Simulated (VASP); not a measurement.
# WO5H4 in VASP: single point with PBE

Aim: the single point of WO5H4 with PBE.

Program: VASP 6.6.1. These are calculated values, not measurements. Logs are shortened: lines on timing, memory, paths and dates and some standing lists are left out, and cuts for length are marked.

### Step 1. The cell of the first run

The cell holds a molecule in a box, 10 atoms: a = 14.020 Å, b = 14.020 Å, c = 11.270 Å, α = 90.00°, β = 90.00°, γ = 90.00°.

### Step 2. Single point, PBE, non-collinear spin, zero start, spin-orbit coupling

The input, INCAR:

```
ALGO = Normal
EDIFF = 1E-6
ENCUT = 520
GGA = PE
GGA_COMPAT = F
ISIF = 2
ISMEAR = 0
LASPH = T
LCHARG = T
LMAXMIX = 4
LORBIT = 11
LORBMOM = T
LREAL = F
LSORBIT = T
LVHAR = T
LWAVE = F
MAGMOM = 0 0 0 0 0 0 0 0 0 0 0 0 0 0 0 0 0 0 0 0 0 0 0 0 0 0 0 0 0 0
NBANDS = 68
NELM = 150
PREC = Accurate
SIGMA = 0.01
```

The input, KPOINTS:

```
k-points
0
Gamma
  1 1 1
```

The input, POSCAR:

```
H4WO5
1.0
   14.0200000000      0.0000000000      0.0000000000
    0.0000000000     14.0200000000      0.0000000000
    0.0000000000      0.0000000000     11.2700000000
W O H
1 5 4
Direct
    0.4999622000      0.4999622000      0.4482795000
    0.4999622000      0.4999622000      0.6008917500
    0.6305991400      0.5187097000      0.3992901500
    0.4812146900      0.6305991400      0.3992901500
    0.3693252500      0.4812146900      0.3992901500
    0.5187097000      0.3693252500      0.3992901500
    0.6789543500      0.4718266800      0.4217258200
    0.5280977200      0.6789543500      0.4217258200
    0.3209700400      0.5280977200      0.4217258200
    0.4718266800      0.3209700400      0.4217258200
```

Potentials or basis: VASP PAW PBE potentials, release 64 (W_sv, O, H).

Launch:

```sh
$ cat potpaw_PBE.64/W_sv/POTCAR potpaw_PBE.64/O/POTCAR potpaw_PBE.64/H/POTCAR > POTCAR
$ mpirun -np 1 vasp_ncl > vasp.out
```

OUTCAR:

```text
EDIFF = 1E-6
   ENCUT = 520
   GGA = PE
   ISIF = 2
   ISMEAR = 0
   LASPH = T
   LORBIT = 11
   LREAL = F
   LSORBIT = T
   NELM = 150
   PREC = Accurate

 ion  position               nearest neighbor table
   1  0.500  0.500  0.448-   2 1.72   3 1.93   4 1.93   6 1.93   5 1.93
   2  0.500  0.500  0.601-   1 1.72
   3  0.631  0.519  0.399-   7 0.98   1 1.93
   4  0.481  0.631  0.399-   8 0.98   1 1.93
   5  0.369  0.481  0.399-   9 0.98   1 1.93
   6  0.519  0.369  0.399-  10 0.98   1 1.93
   7  0.679  0.472  0.422-   3 0.98
   8  0.528  0.679  0.422-   4 0.98
   9  0.321  0.528  0.422-   5 0.98
  10  0.472  0.321  0.422-   6 0.98

  LATTYP: Found a simple tetragonal cell.
 ALAT       =    14.0200000000
 C/A-ratio  =     0.8038516405

  Lattice vectors:

 A1 = (  14.0200000000,   0.0000000000,   0.0000000000)
 A2 = (   0.0000000000,  14.0200000000,   0.0000000000)
 A3 = (   0.0000000000,   0.0000000000,  11.2700000000)

Analysis of symmetry for initial positions (statically):
=====================================================================
 Subroutine PRICEL returns:
 Original cell was already a primitive cell.

 Routine SETGRP: Setting up the symmetry group for a
 simple tetragonal supercell.

 Subroutine GETGRP returns: Found  4 space group operations
 (whereof  1 operations were pure point group operations)
 out of a pool of 16 trial point group operations.

The static configuration has the point symmetry C_1 .
 The point group associated with its full space group is C_1 .

Analysis of symmetry for dynamics (positions and initial velocities):
=====================================================================
 Subroutine PRICEL returns:
 Original cell was already a primitive cell.

 Routine SETGRP: Setting up the symmetry group for a
 simple tetragonal supercell.

 Subroutine GETGRP returns: Found  4 space group operations
 (whereof  1 operations were pure point group operations)
 out of a pool of 16 trial point group operations.

The dynamic configuration has the point symmetry C_1 .
 The point group associated with its full space group is C_1 .

Analysis of structural, dynamic, and magnetic symmetry:
=====================================================================
 Subroutine PRICEL returns:
 Original cell was already a primitive cell.

 Routine SETGRP: Setting up the symmetry group for a
 simple tetragonal supercell.

 Subroutine GETGRP returns: Found  4 space group operations
 (whereof  1 operations were pure point group operations)
 out of a pool of 16 trial point group operations.

The overall configuration has the point symmetry C_1 .
 The point group associated with its full space group is C_1 .

 Subroutine INISYM returns: Found  4 space group operations
 (whereof  1 operations are pure point group operations),
 and found     1 'primitive' translations

----------------------------------------------------------------------------------------

                                     Primitive cell

  volume of cell :    2215.2357

  direct lattice vectors                    reciprocal lattice vectors
    14.020000000  0.000000000  0.000000000     0.071326676  0.000000000  0.000000000
     0.000000000 14.020000000  0.000000000     0.000000000  0.071326676  0.000000000
     0.000000000  0.000000000 11.270000000     0.000000000  0.000000000  0.088731145

  length of vectors
    14.020000000 14.020000000 11.270000000     0.071326676  0.071326676  0.088731145

  position of ions in fractional coordinates (direct lattice)
     0.499962200  0.499962200  0.448279500
     0.499962200  0.499962200  0.600891750
     0.630599140  0.518709700  0.399290150
     0.481214690  0.630599140  0.399290150
     0.369325250  0.481214690  0.399290150
[... 198 lines left out ...]

 VOLUME and BASIS-vectors are now :
 -----------------------------------------------------------------------------
  energy-cutoff  :      520.00
  volume of cell :     2215.24
      direct lattice vectors                 reciprocal lattice vectors
    14.020000000  0.000000000  0.000000000     0.071326676  0.000000000  0.000000000
     0.000000000 14.020000000  0.000000000     0.000000000  0.071326676  0.000000000
     0.000000000  0.000000000 11.270000000     0.000000000  0.000000000  0.088731145

 POSITION                                       TOTAL-FORCE (eV/Angst)
 -----------------------------------------------------------------------------------
      7.00947      7.00947      5.05211        -0.000000     -0.000000      0.023291
      7.00947      7.00947      6.77205        -0.000000     -0.000000     -0.012715
      8.84100      7.27231      4.50000         0.130260     -0.124402      0.045404
      6.74663      8.84100      4.50000         0.124402      0.130260      0.045404
      5.17794      6.74663      4.50000        -0.130260      0.124402      0.045404
      7.27231      5.17794      4.50000        -0.124402     -0.130260      0.045404
      9.51894      6.61501      4.75285        -0.177731      0.132159     -0.048047
      7.40393      9.51894      4.75285        -0.132159     -0.177731     -0.048047
      4.50000      7.40393      4.75285         0.177731     -0.132159     -0.048047
      6.61501      4.50000      4.75285         0.132159      0.177731     -0.048047
 -----------------------------------------------------------------------------------
    total drift:                                0.000341      0.000368      0.000466

  FREE ENERGIE OF THE ION-ELECTRON SYSTEM (eV)
  ---------------------------------------------------
  free  energy   TOTEN  =       -64.6968700386 eV

  energy  without entropy=      -64.6968700386  energy(sigma->0) =      -64.69687004

 orbital moment (x)

 # of ion     p       d       tot
 ----------------------------------------
  1         0.000  -0.000  -0.000
  2         0.000   0.000   0.000
  3        -0.000   0.000  -0.000
  4         0.000   0.000   0.000
  5         0.000   0.000   0.000
  6        -0.000   0.000  -0.000
  7         0.000   0.000   0.000
  8        -0.000   0.000  -0.000
  9        -0.000   0.000  -0.000
 10         0.000   0.000   0.000
 ----------------------------------------
           -0.000  -0.000  -0.000

 orbital moment (y)

 # of ion     p       d       tot
 ----------------------------------------
  1         0.000  -0.000  -0.000
  2         0.000   0.000   0.000
  3        -0.000   0.000  -0.000
  4        -0.000   0.000  -0.000
  5         0.000   0.000   0.000
  6         0.000   0.000   0.000
  7         0.000   0.000   0.000
  8         0.000   0.000   0.000
  9        -0.000   0.000  -0.000
 10        -0.000   0.000  -0.000
 ----------------------------------------
            0.000  -0.000   0.000

 orbital moment (z)

 # of ion     p       d       tot
 ----------------------------------------
  1        -0.000  -0.000  -0.000
  2         0.000   0.000   0.000
  3        -0.000   0.000  -0.000
  4        -0.000   0.000  -0.000
  5        -0.000   0.000  -0.000
  6        -0.000   0.000  -0.000
  7        -0.000   0.000  -0.000
  8        -0.000   0.000  -0.000
  9        -0.000   0.000  -0.000
 10        -0.000   0.000  -0.000
 ----------------------------------------
           -0.000  -0.000  -0.000

 Spin-Orbit-Coupling matrix elements

 Ion:    1  E_soc:     -1.3768057
 l=   1
     0.0000000    -0.2135055    -0.2032008
    -0.2135055     0.0000000    -0.2135055
    -0.2032008    -0.2135055     0.0000000
 l=   2
     0.0000000    -0.0037397     0.0000000    -0.0037397    -0.0140849
    -0.0037397     0.0000000    -0.0126920    -0.0038308    -0.0037061
     0.0000000    -0.0126920     0.0000000    -0.0126920     0.0000000
    -0.0037397    -0.0038308    -0.0126920     0.0000000    -0.0037061
    -0.0140849    -0.0037061     0.0000000    -0.0037061     0.0000000
 l=   3
     0.0000000     0.0000000     0.0000000     0.0000000     0.0000000     0.0000000     0.0000000
     0.0000000     0.0000000     0.0000000     0.0000000     0.0000000     0.0000000     0.0000000
     0.0000000     0.0000000     0.0000000     0.0000000     0.0000000     0.0000000     0.0000000
     0.0000000     0.0000000     0.0000000     0.0000000     0.0000000     0.0000000     0.0000000
[... 169 lines left out ...]
 l=   2
     0.0000000     0.0000000     0.0000000     0.0000000     0.0000000
     0.0000000     0.0000000     0.0000000     0.0000000     0.0000000
     0.0000000     0.0000000     0.0000000     0.0000000     0.0000000
     0.0000000     0.0000000     0.0000000     0.0000000     0.0000000
     0.0000000     0.0000000     0.0000000     0.0000000     0.0000000
 l=   3
     0.0000000     0.0000000     0.0000000     0.0000000     0.0000000     0.0000000     0.0000000
     0.0000000     0.0000000     0.0000000     0.0000000     0.0000000     0.0000000     0.0000000
     0.0000000     0.0000000     0.0000000     0.0000000     0.0000000     0.0000000     0.0000000
     0.0000000     0.0000000     0.0000000     0.0000000     0.0000000     0.0000000     0.0000000
     0.0000000     0.0000000     0.0000000     0.0000000     0.0000000     0.0000000     0.0000000
     0.0000000     0.0000000     0.0000000     0.0000000     0.0000000     0.0000000     0.0000000
     0.0000000     0.0000000     0.0000000     0.0000000     0.0000000     0.0000000     0.0000000

 total charge

# of ion       s       p       d       tot
------------------------------------------
    1        2.427   6.511   3.160  12.098
    2        1.601   3.375   0.000   4.976
    3        1.563   3.552   0.000   5.115
    4        1.563   3.552   0.000   5.115
    5        1.563   3.552   0.000   5.115
    6        1.563   3.552   0.000   5.115
    7        0.604   0.118   0.000   0.722
    8        0.604   0.118   0.000   0.722
    9        0.604   0.118   0.000   0.722
   10        0.604   0.118   0.000   0.722
--------------------------------------------------
tot         12.698  24.567   3.160  40.425

 magnetization (x)

# of ion       s       p       d       tot
------------------------------------------
    1        0.000   0.000   0.000   0.000
    2       -0.000   0.000   0.000  -0.000
    3       -0.000  -0.000   0.000  -0.000
    4       -0.000   0.000   0.000   0.000
    5        0.000   0.000   0.000   0.000
    6        0.000  -0.000   0.000  -0.000
    7        0.000   0.000   0.000   0.000
    8        0.000   0.000   0.000   0.000
    9       -0.000  -0.000   0.000  -0.000
   10       -0.000  -0.000   0.000  -0.000
--------------------------------------------------
tot          0.000   0.000   0.000   0.000

 magnetization (y)

# of ion       s       p       d       tot
------------------------------------------
    1        0.000   0.000   0.000   0.000
    2        0.000   0.000   0.000   0.000
    3        0.000  -0.000   0.000  -0.000
    4       -0.000  -0.000   0.000  -0.000
    5       -0.000   0.000   0.000   0.000
    6        0.000   0.000   0.000   0.000
    7       -0.000  -0.000   0.000  -0.000
    8        0.000   0.000   0.000   0.000
    9        0.000   0.000   0.000   0.000
   10       -0.000  -0.000   0.000  -0.000
--------------------------------------------------
tot          0.000   0.000   0.000   0.000

 magnetization (z)

# of ion       s       p       d       tot
------------------------------------------
    1       -0.000   0.000   0.000   0.000
    2       -0.000  -0.000   0.000  -0.000
    3       -0.000  -0.000   0.000  -0.000
    4       -0.000  -0.000   0.000  -0.000
    5       -0.000  -0.000   0.000  -0.000
    6       -0.000  -0.000   0.000  -0.000
    7       -0.000  -0.000   0.000  -0.000
    8       -0.000  -0.000   0.000  -0.000
    9       -0.000  -0.000   0.000  -0.000
   10       -0.000  -0.000   0.000  -0.000
--------------------------------------------------
tot         -0.000  -0.000   0.000  -0.000
```

Run time: 38 min. Hardware: 1 thread of Intel Xeon Platinum 8259CL at 2.50GHz (Skylake/Cascade Lake), shared host; peak memory 5.1 GiB.

What came out:

```
Free energy                                           : -64.6969 eV
Largest force                                         : 0.227 eV/Å
Net moment                                            : 0.00 μB per cell
Valence electrons inside the program's atomic spheres : W 12.10; O 4.98, 5.12 (each value once); H 0.72
```

Forces in eV/Å, atoms in the order of the input:
```
W    0.000  0.000  0.023
O    0.000  0.000 -0.013
O    0.130 -0.124  0.045
O    0.124  0.130  0.045
O   -0.130  0.124  0.045
O   -0.124 -0.130  0.045
H   -0.178  0.132 -0.048
H   -0.132 -0.178 -0.048
H    0.178 -0.132 -0.048
H    0.132  0.178 -0.048
```

Moments on the atoms (μB; x, y, z):
```
W   0.00 0.00 0.00
O   0.00 0.00 0.00
O   0.00 0.00 0.00
O   0.00 0.00 0.00
O   0.00 0.00 0.00
O   0.00 0.00 0.00
H   0.00 0.00 0.00
H   0.00 0.00 0.00
H   0.00 0.00 0.00
H   0.00 0.00 0.00
```
